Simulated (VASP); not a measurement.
# BAs (F-43m) in VASP: notebook, part 2 of 2

VASP 6.6.1.

### 3 Single point, PBE+D3(BJ) (12.71 Å³/atom)

This run uses another cell than the first one, of 12.71 Å³/atom.

Contents of INCAR:

```
SYSTEM = BAs
ALGO     = Normal         ! electronic algorithm
EDIFF    = 1E-6           ! SCF threshold, eV
ENCUT    = 500            ! plane-wave cutoff, eV
GGA      = PE             ! functional
GGA_COMPAT= .FALSE.      
ISIF     = 2              ! what is computed and relaxed
ISMEAR   = 0              ! smearing method
IVDW     = 12             ! dispersion correction
LASPH    = .TRUE.         ! aspherical terms in the spheres
LCHARG   = .FALSE.        ! write CHGCAR
LREAL    = .FALSE.        ! projectors in reciprocal space
LWAVE    = .FALSE.        ! write WAVECAR
NBANDS   = 11             ! bands
NELM     = 120            ! most SCF steps
PREC     = Accurate       ! precision mode
SIGMA    = 0.02           ! smearing width, eV
```

Contents of KPOINTS:

```
k-points
0
G
  10 10 10
  0 0 0
```

Contents of POSCAR:

```
BAs
1.0
    0.0000000000      2.3334591152      2.3334591152
    2.3334591152      0.0000000000      2.3334591152
    2.3334591152      2.3334591152      0.0000000000
B As
1 1
Direct
    0.0000000000      0.0000000000      0.0000000000
    0.2500000000      0.2500000000      0.2500000000
```

Potentials or basis: VASP PAW PBE potentials, release 64 (B, As).

On the command line:

```sh
$ cat potpaw_PBE.64/B/POTCAR potpaw_PBE.64/As/POTCAR > POTCAR
$ mpirun -np 1 vasp_std > vasp.out
```

OUTCAR:

```text
SYSTEM = BAs
   EDIFF = 1E-6
   ENCUT = 500
   GGA = PE
   ISIF = 2
   ISMEAR = 0
   IVDW = 12
   LASPH = .TRUE.
   LREAL = .FALSE.
   NELM = 120
   PREC = Accurate
 IVDW          = 12

 ion  position               nearest neighbor table
   1  0.000  0.000  0.000-   2 2.02   2 2.02   2 2.02   2 2.02
   2  0.250  0.250  0.250-   1 2.02   1 2.02   1 2.02   1 2.02

  LATTYP: Found a face centered cubic cell.
 ALAT       =     4.6669182304

  Lattice vectors:

 A1 = (   0.0000000000,   2.3334591152,   2.3334591152)
 A2 = (   2.3334591152,   0.0000000000,   2.3334591152)
 A3 = (   2.3334591152,   2.3334591152,   0.0000000000)

Analysis of symmetry for initial positions (statically):
=====================================================================
 Subroutine PRICEL returns:
 Original cell was already a primitive cell.

 Routine SETGRP: Setting up the symmetry group for a
 face centered cubic supercell.

 Subroutine GETGRP returns: Found 24 space group operations
 (whereof 24 operations were pure point group operations)
 out of a pool of 48 trial point group operations.

[... 171 lines left out ...]
      1      -9.1385      2.00000
      2       6.9216      2.00000
      3       6.9216      2.00000
      4       6.9216      2.00000
      5      10.2900      0.00000
      6      10.2900      0.00000
      7      10.2900      0.00000
      8      12.5149      0.00000
      9      16.8612      0.00000
     10      20.1616      0.00000
     11      20.1616      0.00000
[... 309 lines left out ...]
 k-point    24 :       0.4000    0.3000    0.0000
  band No.  band energies     occupation
      1      -6.3005      2.00000
      2       0.2710      2.00000
      3       2.6467      2.00000
      4       3.1745      2.00000
      5       8.5784      0.00000
      6      10.3299      0.00000
      7      16.2715      0.00000
      8      16.4565      0.00000
      9      19.5993      0.00000
     10      23.2602      0.00000
     11      23.6667      0.00000

 [... further k-points ...]

------------------------ aborting loop because EDIFF is reached ----------------------------------------

 Edisp (eV)   -0.70762

 E8    (eV) :    -0.2810

  FORCE on cell =-STRESS in cart. coord.  units (eV):
  Direction    XX          YY          ZZ          XY          YZ          ZX
  --------------------------------------------------------------------------------------
  -------------------------------------------------------------------------------------
  Total       1.69878     1.69878     1.69878     0.00000     0.00000     0.00000
  in kB     107.10687   107.10687   107.10687     0.00000     0.00000     0.00000
  external pressure =      107.11 kB  Pullay stress =        0.00 kB

 VOLUME and BASIS-vectors are now :
 -----------------------------------------------------------------------------
  energy-cutoff  :      500.00
  volume of cell :       25.41
      direct lattice vectors                 reciprocal lattice vectors
     0.000000000  2.333459115  2.333459115    -0.214274164  0.214274164  0.214274164
     2.333459115  0.000000000  2.333459115     0.214274164 -0.214274164  0.214274164
     2.333459115  2.333459115  0.000000000     0.214274164  0.214274164 -0.214274164

 POSITION                                       TOTAL-FORCE (eV/Angst)
 -----------------------------------------------------------------------------------
      0.00000      0.00000      0.00000        -0.000000     -0.000000     -0.000000
      1.16673      1.16673      1.16673         0.000000      0.000000      0.000000
 -----------------------------------------------------------------------------------
    total drift:                                0.000000      0.000000      0.000000

  FREE ENERGIE OF THE ION-ELECTRON SYSTEM (eV)
  ---------------------------------------------------
  free  energy   TOTEN  =       -12.0102432810 eV

  energy  without entropy=      -12.0102432810  energy(sigma->0) =      -12.01024328
```

OSZICAR:

```text
N       E                     dE             d eps       ncg     rms          rms(c)
DAV:   1     0.112722354047E+02    0.11272E+02   -0.37893E+03  1034   0.626E+02
DAV:   2    -0.114579239583E+02   -0.22730E+02   -0.21750E+02  1366   0.105E+02
DAV:   3    -0.120862816636E+02   -0.62836E+00   -0.62733E+00  1278   0.160E+01
DAV:   4    -0.120875758749E+02   -0.12942E-02   -0.12942E-02  1150   0.863E-01
DAV:   5    -0.120875777032E+02   -0.18283E-05   -0.18283E-05  1257   0.336E-02    0.545E+00
DAV:   6    -0.113883209986E+02    0.69926E+00   -0.17959E+00  1112   0.567E+00    0.265E+00
DAV:   7    -0.113099299721E+02    0.78391E-01   -0.25425E-01  1205   0.245E+00    0.104E+00
DAV:   8    -0.113021615449E+02    0.77684E-02   -0.21778E-02  1160   0.856E-01    0.106E-01
DAV:   9    -0.113024641228E+02   -0.30258E-03   -0.72378E-04  1205   0.163E-01    0.668E-02
DAV:  10    -0.113026135665E+02   -0.14944E-03   -0.18421E-04  1111   0.836E-02    0.130E-02
DAV:  11    -0.113026189546E+02   -0.53881E-05   -0.49766E-06  1270   0.151E-02    0.122E-02
DAV:  12    -0.113026187295E+02    0.22509E-06   -0.24064E-06  1130   0.843E-03
   1 F= -.12010243E+02 E0= -.12010243E+02  d E =-.113426E-39
```

stdout:

```text
POSCAR found type information on POSCAR B As
 POSCAR found :  2 types and       2 ions
 scaLAPACK will be used
 LDA part: xc-table for (Slater+PW92), standard interpolation
 POSCAR, INCAR and KPOINTS ok, starting setup
 FFT: planning ... GRIDC
 FFT: planning ... GRID_SOFT
 FFT: planning ... GRID
 WAVECAR not read
 entering main loop
```

It took 9.2 s on 1 thread of Intel Xeon (Emerald Rapids), shared host; peak memory 0.15 GiB.

Results:

```
Free energy                : -12.0102 eV
Pressure                   : 10.7 GPa
Band gap on the k mesh     : 1.10 eV (least direct gap 3.37 eV)
Dispersion energy per atom : -0.354 eV
```

Caveat: the cell stands under pressure.
